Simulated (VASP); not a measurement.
# Ti4Zn3O3 (an interface model) in VASP: further runs

Ti4Zn3O3 (an interface model) is run at these levels: PBE; tasks: single point.

All numbers are computed with VASP 6.6.1; they aren't measurements. Logs are shortened: lines on timing, memory, paths and dates and some standing lists are left out, and cuts for length are marked.

**1. The cell of the first run**

The cell holds layers of an interface, 40 atoms: a = 5.680 Å, b = 5.680 Å, c = 20.349 Å, α = 90.00°, β = 90.00°, γ = 120.00°.

**2. Single point, PBE**

INCAR

```
PREC = Accurate
ENCUT = 520
EDIFF = 1E-7
ISMEAR = 0
SIGMA = 0.1
LREAL = Auto
LASPH = True
NELM = 100
ALGO = Normal
ISIF = 2
LWAVE = False
LCHARG = False
GGA = PE
NBANDS = 230
LUSENCCL = False
```

KPOINTS

```
regular mesh
0
Gamma
  6 6 2
```

POSCAR

```
Ti4Zn3O3
1.0
    5.6802178820      0.0000000000      0.0000000000
   -2.8401089410      4.9192129848      0.0000000000
    0.0000000000      0.0000000000     20.3486733405
O Zn Ti
12 12 16
Direct
    0.6666666667      0.6666666667     -0.0067456653
    0.3333333333      0.0000000000      0.0183013121
    0.0000000000      0.3333333333     -0.0040621756
    0.3329525396      0.3359895746      0.1433604865
   -0.0026562412      0.6636296317      0.1433604865
    0.6697037016      0.0003807937      0.1433604865
    0.6666666667      0.6666666667      0.2759720373
    0.3333333333      0.0000000000      0.2749241277
    0.0000000000      0.3333333333      0.2765172206
    0.3342951159      0.3331801949      0.4076898959
    0.0001531384      0.6677815877      0.4076898959
    0.6655517456     -0.0009617826      0.4076898959
    0.3351889526      0.3403052549      0.0489990683
   -0.0069719216      0.6615503643      0.0489990683
    0.6717829690     -0.0018556192      0.0489990683
    0.6666666667      0.6666666667      0.1805228679
    0.3333333333      0.0000000000      0.1790884835
    0.0000000000      0.3333333333      0.1809885311
    0.3343965388      0.3325492781      0.3116815980
    0.0007840552      0.6685139273      0.3116815980
    0.6648194060     -0.0010632055      0.3116815980
    0.6666666667      0.6666666667      0.4476409218
    0.3333333333      0.0000000000      0.4479464373
    0.0000000000      0.3333333333      0.4445246566
    0.0000000000      0.3333333333      0.5837926450
   -0.5055990679      0.3302956919      0.5650636987
    0.0030376414      0.8307719068      0.5650636987
   -0.4974385735      0.8389324012      0.5650636987
   -0.6548230309      0.5081059049      0.6854734587
   -0.1747725716      0.5037377309      0.6854734587
   -0.6666666667      1.0000000000      0.6770984574
   -0.1704043975      0.9881563643      0.6854734587
    0.0000000000      0.3333333333      0.8079107637
   -0.5053841339      0.3315969009      0.8035774787
    0.0017364324      0.8296856319      0.8035774787
   -0.4963522985      0.8387174672      0.8035774787
   -0.6711168557      0.5070191828      0.9180435953
   -0.1736858495      0.4885306282      0.9180435953
   -0.6666666667      1.0000000000      0.9237242643
   -0.1551972949      1.0044501890      0.9180435953
```

Potentials or basis: VASP PAW PBE potentials, release 64 (O, Zn, Ti_sv).

Command:

```sh
$ cat potpaw_PBE.64/O/POTCAR potpaw_PBE.64/Zn/POTCAR potpaw_PBE.64/Ti_sv/POTCAR > POTCAR
$ mpirun -np 1 vasp_std > vasp.out
```

OUTCAR:

```text
PREC = Accurate
   ENCUT = 520
   EDIFF = 1E-7
   ISMEAR = 0
   LREAL = Auto
   LASPH = True
   NELM = 100
   ISIF = 2
   GGA = PE

 ion  position               nearest neighbor table
   1  0.667  0.667  0.993-  14 2.19  15 2.19  13 2.19  40 2.26  38 2.26  37 2.26
   2  0.333  0.000  0.018-  39 1.92  13 2.03  14 2.03  15 2.03
   3  0.000  0.333  0.996-  15 2.17  14 2.17  13 2.17  40 2.27  37 2.27  38 2.27
   4  0.333  0.336  0.143-  13 1.92  16 2.03  18 2.03  17 2.04
   5  0.997  0.664  0.143-  14 1.92  16 2.03  18 2.03  17 2.04
   6  0.670  0.000  0.143-  15 1.92  16 2.03  18 2.03  17 2.04
   7  0.667  0.667  0.276-  16 1.94  21 2.03  20 2.03  19 2.03
   8  0.333  0.000  0.275-  17 1.95  19 2.03  20 2.03  21 2.03
   9  0.000  0.333  0.277-  18 1.94  20 2.03  21 2.03  19 2.03
  10  0.334  0.333  0.408-  19 1.95  24 2.04  22 2.06  23 2.06
  11  0.000  0.668  0.408-  20 1.95  24 2.04  22 2.06  23 2.06
  12  0.666  0.999  0.408-  21 1.95  24 2.04  22 2.06  23 2.06
  13  0.335  0.340  0.049-   4 1.92   2 2.03   3 2.17   1 2.19  37 2.83
  14  0.993  0.662  0.049-   5 1.92   2 2.03   3 2.17   1 2.19  38 2.83
  15  0.672  0.998  0.049-   6 1.92   2 2.03   3 2.17   1 2.19  40 2.83
  16  0.667  0.667  0.181-   7 1.94   6 2.03   4 2.03   5 2.03
  17  0.333  0.000  0.179-   8 1.95   5 2.04   4 2.04   6 2.04
[... 21 lines left out ...]
                            34 2.87
  34  0.495  0.332  0.804-  33 2.82  35 2.83  36 2.83  38 2.84  36 2.86  35 2.86  33 2.87  37 2.87
                            29 2.89  30 2.90
  35  0.002  0.830  0.804-  33 2.82  34 2.83  36 2.83  40 2.84  36 2.86  34 2.86  33 2.87  38 2.87
                            30 2.89  32 2.90
  36  0.504  0.839  0.804-  33 2.82  34 2.83  35 2.83  37 2.84  35 2.86  34 2.86  33 2.87  40 2.87
                            32 2.89  29 2.90
  37  0.329  0.507  0.918-   1 2.26   3 2.27  33 2.76  39 2.79  40 2.80  38 2.80  13 2.83  36 2.84
                            34 2.87  40 2.88  38 2.88  39 2.90
  38  0.826  0.489  0.918-   1 2.26   3 2.27  33 2.76  39 2.79  40 2.80  37 2.80  14 2.83  34 2.84
                            35 2.87  40 2.88  37 2.88  39 2.90
  39  0.333  0.000  0.924-   2 1.92  37 2.79  38 2.79  40 2.79  38 2.90  37 2.90  40 2.90
  40  0.845  0.004  0.918-   1 2.26   3 2.27  33 2.76  39 2.79  37 2.80  38 2.80  15 2.83  35 2.84
                            36 2.87  38 2.88  37 2.88  39 2.90

  LATTYP: Found a hexagonal cell.
 ALAT       =     5.6802178820
 C/A-ratio  =     3.5823754939

  Lattice vectors:

 A1 = (   5.6802178820,   0.0000000000,   0.0000000000)
 A2 = (  -2.8401089410,   4.9192129848,   0.0000000000)
 A3 = (   0.0000000000,   0.0000000000,  20.3486733405)

Analysis of symmetry for initial positions (statically):
=====================================================================
 Subroutine PRICEL returns:
 Original cell was already a primitive cell.

 Routine SETGRP: Setting up the symmetry group for a
 hexagonal supercell.

 Subroutine GETGRP returns: Found  3 space group operations
 (whereof  1 operations were pure point group operations)
 out of a pool of 24 trial point group operations.

The static configuration has the point symmetry C_1 .
 The point group associated with its full space group is C_3 .

Analysis of symmetry for dynamics (positions and initial velocities):
=====================================================================
 Subroutine PRICEL returns:
 Original cell was already a primitive cell.

 Routine SETGRP: Setting up the symmetry group for a
 hexagonal supercell.

 Subroutine GETGRP returns: Found  3 space group operations
 (whereof  1 operations were pure point group operations)
 out of a pool of 24 trial point group operations.

The dynamic configuration has the point symmetry C_1 .
 The point group associated with its full space group is C_3 .

 Subroutine INISYM returns: Found  3 space group operations
 (whereof  1 operations are pure point group operations),
 and found     1 'primitive' translations

----------------------------------------------------------------------------------------

                                     Primitive cell

  volume of cell :     568.5867

  direct lattice vectors                    reciprocal lattice vectors
     5.680217882  0.000000000  0.000000000     0.176049585  0.101642275 -0.000000000
    -2.840108941  4.919212985  0.000000000     0.000000000  0.203284550  0.000000000
     0.000000000  0.000000000 20.348673340     0.000000000 -0.000000000  0.049143253

  length of vectors
     5.680217882  5.680217882 20.348673340     0.203284550  0.203284550  0.049143253

  position of ions in fractional coordinates (direct lattice)
     0.666666667  0.666666667  0.993254335
     0.333333333  0.000000000  0.018301312
     0.000000000  0.333333333  0.995937824
     0.332952540  0.335989575  0.143360487
     0.997343759  0.663629632  0.143360487
     0.669703702  0.000380794  0.143360487
[... 32 lines left out ...]
[... 59 lines left out ...]
   NGXF,Y,Z  is equivalent  to a cutoff of  24.58, 24.58, 26.14 a.u.
 SYSTEM =  unknown system
   PREC   = accura    normal or accurate (medium, high low for compatibility)
   ISTART =      0    job   : 0-new  1-cont  2-samecut
   ICHARG =      2    charge: 1-file 2-atom 10-const
   ISPIN  =      1    spin polarized calculation?
   LNONCOLLINEAR =      F non collinear calculations
   LSORBIT =      F    spin-orbit coupling
   LASPH  =      T    aspherical Exc in radial PAW
   ENCUT  =  520.0 eV  38.22 Ry    6.18 a.u.  10.56 10.56 37.84*2*pi/ulx,y,z
   NELM   =    100;   NELMIN=  2; NELMDL= -5     # of ELM steps
   EDIFF  = 0.1E-06   stopping-criterion for ELM
   LREAL  =      T    real-space projection
   EDIFFG = 0.1E-05   stopping-criterion for IOM
   NSW    =      0    number of steps for IOM
   IBRION =     -1    ionic relax: 0-MD 1-quasi-New 2-CG
   NFREE  =      0    steps in history (QN), initial steepest desc. (CG)
   ISIF   =      2    stress and relaxation
   ISYM   =      2    0-nonsym 1-usesym 2-fastsym
   POTIM  = 0.5000    time-step for ionic-motion
   TEBEG  =    0.0;   TEEND  =   0.0 temperature during run
   PSTRESS=    0.0 pullay stress
   NELECT =     408.0000    total number of electrons
   NUPDOWN=      -1.0000    fix difference up-down
   EMIN   =  10.00;   EMAX   =-10.00  energy-range for DOS
   EFERMI =   0.00;   METHOD = LEGACY
   ISMEAR =     0;   SIGMA  =   0.10  broadening in eV -4-tet -1-fermi 0-gaus
   EFERMI_NEDOS =   21; number of points for ismear=-14 and -15
   IALGO  =     38    algorithm
   IMIX   =      4    mixing-type and parameters
     AMIX     =   0.40;   BMIX     =  1.00
     AMIX_MAG =   1.60;   BMIX_MAG =  1.00
  volume/ion in A,a.u.               =      14.21        95.93
  Fermi-wavevector in a.u.,A,eV,Ry     =   1.465647  2.769671 29.226953  2.148120
  Thomas-Fermi vector in A             =   2.581479
   LORBIT       =      0    0 simple, 1 ext, 2 COOP (PROOUT), +10 PAW based schemes
   GGA     = PE    functional components
   LHFCALC =     F    Hartree Fock is set to
   AEXX    =    0.0000 exact exchange contribution
   IVDW    =     0    specifies the selected vdW correction
   LEPSILON=     F    determine dielectric tensor
   LRPA    =     F    only Hartree local field effects (RPA)
 non-spin polarized calculation
 Gauss-broadening in eV      SIGMA  =   0.10
  energy-cutoff  :      520.00
  volume of cell :      568.59
 maximum number of plane-waves:     15370
   NGX = 21   NGY = 21   NGZ = 75

 number of electron     408.0000171 magnetization

 Free energy of the ion-electron system (eV)
  ---------------------------------------------------
  ext. energy  EPLUGINS =         0.00000000
  ---------------------------------------------------
  free energy    TOTEN  =      -229.66576184 eV

  energy without entropy =     -229.53956161  energy(sigma->0) =     -229.60266172

 E-fermi :   5.5514     XC(G=0): -11.1608

 val. band max:        5.5426759428   @ k =   0.3333   0.0000   0.0000
 cond. band min:       5.5635108842   @ k =  -0.3333   0.5000   0.5000
 fundamental gap:      0.0208349413
 Fermi energy:         5.5513570487

 k-point     1 :       0.0000    0.0000    0.0000
  band No.  band energies     occupation
      1     -51.4451      2.00000
      2     -51.3498      2.00000
      3     -51.3118      2.00000
      4     -51.3118      2.00000
      5     -51.2352      2.00000
      6     -51.1406      2.00000
[... 3493 lines left out ...]
    215       6.0269      0.00000
    216       6.1838      0.00000
 [bands above 216 left out]

------------------------ aborting loop because EDIFF is reached ----------------------------------------

  FORCE on cell =-STRESS in cart. coord.  units (eV):
  Direction    XX          YY          ZZ          XY          YZ          ZX
  --------------------------------------------------------------------------------------
  -------------------------------------------------------------------------------------
  Total        6.8550129      6.8550129      1.4997790      0.0000000      0.0000000     -0.0000000
  in kB       19.3162197     19.3162197      4.2261134      0.0000001      0.0000000     -0.0000000
  external PRESSURE =      14.2861842 kB  Pullay stress =       0.0000000 kB

 VOLUME and BASIS-vectors are now :
 -----------------------------------------------------------------------------
  energy-cutoff  :      520.00
  volume of cell :      568.59
      direct lattice vectors                 reciprocal lattice vectors
     5.680217882  0.000000000  0.000000000     0.176049585  0.101642275 -0.000000000
    -2.840108941  4.919212985  0.000000000     0.000000000  0.203284550  0.000000000
     0.000000000  0.000000000 20.348673340     0.000000000 -0.000000000  0.049143253

 POSITION                                       TOTAL-FORCE (eV/Angst)
 -----------------------------------------------------------------------------------
      1.89341      3.27948     20.21141         0.000000      0.000000      0.001442
      1.89341      0.00000      0.37241         0.000000      0.000000     -0.002093
     -0.94670      1.63974     20.26601         0.000000      0.000000     -0.009905
      0.93700      1.65280      2.91720         0.000204     -0.001655      0.037695
      3.78035      3.26454      2.91720         0.001331      0.001004      0.037695
      3.80298      0.00187      2.91720        -0.001535      0.000651      0.037695
[... 32 lines left out ...]
      1.89341      0.00000     18.79656         0.000000      0.000000     -0.039364
      4.78602      0.02189     18.68097        -0.006007     -0.004612     -0.041256
 -----------------------------------------------------------------------------------
    total drift:                               -0.000000     -0.000009      0.037468

  FREE ENERGIE OF THE ION-ELECTRON SYSTEM (eV)
  ---------------------------------------------------
  free  energy   TOTEN  =      -229.6657618356 eV

  energy  without entropy=     -229.5395616094  energy(sigma->0) =     -229.60266172
```

Wall time 23 min (1 × NVIDIA H100 80GB with 1 thread of AMD EPYC 7R13 (Zen 3), shared host); peak memory 2.4 GiB.

Results:

* Free energy: -229.6658 eV
* Pressure: 1.4 GPa
* Largest force: 0.066 eV/Å
* Band gap on the k mesh: zero (bands 204 and 205 overlap by 0.51 eV)

Forces on the atoms (eV/Å):
```
O    0.000  0.000  0.001
O    0.000  0.000 -0.002
O    0.000  0.000 -0.010
O    0.000 -0.002  0.038
O    0.001  0.001  0.038
O   -0.002  0.001  0.038
O    0.000  0.000  0.033
O    0.000  0.000  0.025
O    0.000  0.000  0.032
O    0.006  0.000  0.034
O   -0.003  0.005  0.034
O   -0.003 -0.005  0.034
Zn  -0.013  0.025 -0.060
Zn  -0.015 -0.024 -0.060
Zn   0.028 -0.001 -0.060
Zn   0.000  0.000 -0.026
Zn   0.000  0.000 -0.029
Zn   0.000  0.000 -0.026
Zn  -0.002  0.000 -0.021
Zn   0.001 -0.002 -0.021
Zn   0.001  0.002 -0.021
Zn   0.000  0.000  0.045
Zn   0.000  0.000  0.044
Zn   0.000  0.000  0.050
Ti   0.000  0.000  0.016
Ti   0.009  0.010  0.013
Ti  -0.014  0.003  0.013
Ti   0.004 -0.013  0.013
Ti   0.015 -0.002 -0.005
Ti  -0.006  0.015 -0.005
Ti   0.000  0.000  0.018
Ti  -0.010 -0.012 -0.005
Ti   0.000  0.000 -0.008
Ti   0.010  0.004  0.001
Ti  -0.009  0.006  0.001
Ti  -0.001 -0.011  0.001
Ti   0.007 -0.003 -0.041
Ti  -0.001  0.008 -0.041
Ti   0.000  0.000 -0.039
Ti  -0.006 -0.005 -0.041
```

Stress tensor (GPa, compression positive):
```
1.93 0.00 0.00
0.00 1.93 0.00
0.00 0.00 0.42
```

**3. Single point, PBE**

This run uses another cell than the first one, of 14.64 Å³/atom.

INCAR

```
SYSTEM = Ti4Zn3O3
  PREC = Accurate
  ENCUT = 520
  EDIFF = 1E-7
  ISMEAR = 0
  SIGMA = 0.1
  LREAL = Auto
  LASPH = .TRUE.
  NELM = 100
  ALGO = Normal
  ISIF = 2
  LWAVE = .FALSE.
  LCHARG = .FALSE.
  GGA = PE
  NBANDS = 230
  LUSENCCL = .FALSE.
```

KPOINTS

```
Automatic mesh
0
G
  6 6 2
  0 0 0
```

POSCAR

```
Ti4Zn3O3
1.0
    5.6802178820      0.0000000000      0.0000000000
   -2.8401089410      4.9192129848      0.0000000000
    0.0000000000      0.0000000000     20.9569655006
O Zn Ti
12 12 16
Direct
    0.6666666667      0.6666666667      0.0238584160
    0.3333333333      0.0000000000      0.0238584160
    0.0000000000      0.3333333333      0.0238584160
    0.3333333333      0.3333333333      0.1501441242
    0.0000000000      0.6666666667      0.1501441242
    0.6666666667      0.0000000000      0.1501441242
    0.6666666667      0.6666666667      0.2764298324
    0.3333333333      0.0000000000      0.2764298324
    0.0000000000      0.3333333333      0.2764298324
    0.3333333333      0.3333333333      0.4027155406
    0.0000000000      0.6666666667      0.4027155406
    0.6666666667      0.0000000000      0.4027155406
    0.3333333333      0.3333333333      0.0543956580
    0.0000000000      0.6666666667      0.0543956580
    0.6666666667      0.0000000000      0.0543956580
    0.6666666667      0.6666666667      0.1806813662
    0.3333333333      0.0000000000      0.1806813662
    0.0000000000      0.3333333333      0.1806813662
    0.3333333333      0.3333333333      0.3069670744
    0.0000000000      0.6666666667      0.3069670744
    0.6666666667      0.0000000000      0.3069670744
    0.6666666667      0.6666666667      0.4332527826
    0.3333333333      0.0000000000      0.4332527826
    0.0000000000      0.3333333333      0.4332527826
    0.0000000000      0.3333333333      0.5706772585
   -0.5000000000      0.3333333333      0.5706772585
    0.0000000000      0.8333333333      0.5706772585
   -0.5000000000      0.8333333333      0.5706772585
   -0.6666666667      0.5000000000      0.6849956838
   -0.1666666667      0.5000000000      0.6849956838
   -0.6666666667      1.0000000000      0.6849956838
   -0.1666666667      1.0000000000      0.6849956838
    0.0000000000      0.3333333333      0.7993141090
   -0.5000000000      0.3333333333      0.7993141090
    0.0000000000      0.8333333333      0.7993141090
   -0.5000000000      0.8333333333      0.7993141090
   -0.6666666667      0.5000000000      0.9136325343
   -0.1666666667      0.5000000000      0.9136325343
   -0.6666666667      1.0000000000      0.9136325343
   -0.1666666667      1.0000000000      0.9136325343
```

Potentials or basis: VASP PAW PBE potentials, release 64 (O, Zn, Ti_sv).

Command:

```sh
$ cat potpaw_PBE.64/O/POTCAR potpaw_PBE.64/Zn/POTCAR potpaw_PBE.64/Ti_sv/POTCAR > POTCAR
$ mpirun -np 1 vasp_std > vasp.out
```

Run time: 24 min. Hardware: 1 × NVIDIA H100 80GB with 1 thread of AMD EPYC 7R13 (Zen 3), shared host; peak memory 2.4 GiB.

Results (log left out):

- Free energy: -227.1759 eV
- Pressure: -0.1 GPa
- Largest force: 1.639 eV/Å
- Band gap on the k mesh: zero (bands 204 and 205 overlap by 0.31 eV)

Forces on the atoms (eV/Å):
```
O    0.000  0.000 -1.370
O    0.000  0.000 -1.249
O    0.000  0.000 -1.306
O   -0.001  0.001 -0.288
O   -0.001 -0.001 -0.288
O    0.001  0.000 -0.288
O    0.000  0.000 -0.210
O    0.000  0.000 -0.205
O    0.000  0.000 -0.194
O    0.008  0.000 -0.308
O   -0.004  0.007 -0.308
O   -0.004 -0.007 -0.308
Zn   0.064 -0.153  0.256
Zn   0.101  0.132  0.256
Zn  -0.165  0.021  0.256
Zn   0.000  0.000  0.216
Zn   0.000  0.000  0.214
Zn   0.000  0.000  0.211
Zn   0.010  0.000  0.097
Zn  -0.005  0.008  0.097
Zn  -0.005 -0.009  0.097
Zn   0.000  0.000  0.945
Zn   0.000  0.000  0.902
Zn   0.000  0.000  0.341
Ti   0.000  0.000  0.663
Ti  -0.010 -0.053 -0.233
Ti   0.051  0.018 -0.233
Ti  -0.041  0.035 -0.233
Ti  -0.036 -0.024 -0.186
Ti   0.039 -0.019 -0.186
Ti   0.000  0.000 -0.364
Ti  -0.003  0.044 -0.186
Ti   0.000  0.000  0.118
Ti   0.011  0.161  0.102
Ti  -0.145 -0.071  0.102
Ti   0.134 -0.090  0.102
Ti  -0.176  0.018  0.443
Ti   0.072 -0.161  0.443
Ti   0.000  0.000  1.639
Ti   0.104  0.143  0.443
```

Stress tensor (GPa, compression positive):
```
 1.60  0.00  0.00
 0.00  1.60  0.00
 0.00  0.00 -3.51
```

Levels at points of the mesh, in eV from the Fermi level:
| k point | band 202 | band 203 | band 204 | band 205 | band 206 | band 207 |
| --- | --- | --- | --- | --- | --- | --- |
| (0.00, 0.00, 0.00) | -0.01 | -0.01 | 0.06 | 0.43 | 0.61 | 0.61 |
| (0.50, 0.00, 0.00) | -0.26 | -0.16 | -0.14 | -0.10 | -0.03 | 0.10 |
| (0.00, 0.00, 0.50) | -0.01 | 0.02 | 0.11 | 0.43 | 0.61 | 0.61 |
| (0.50, 0.00, 0.50) | -0.26 | -0.16 | -0.14 | -0.10 | -0.03 | 0.10 |

The gap in the log of VASP goes by the Fermi energy; the results here count the filled bands.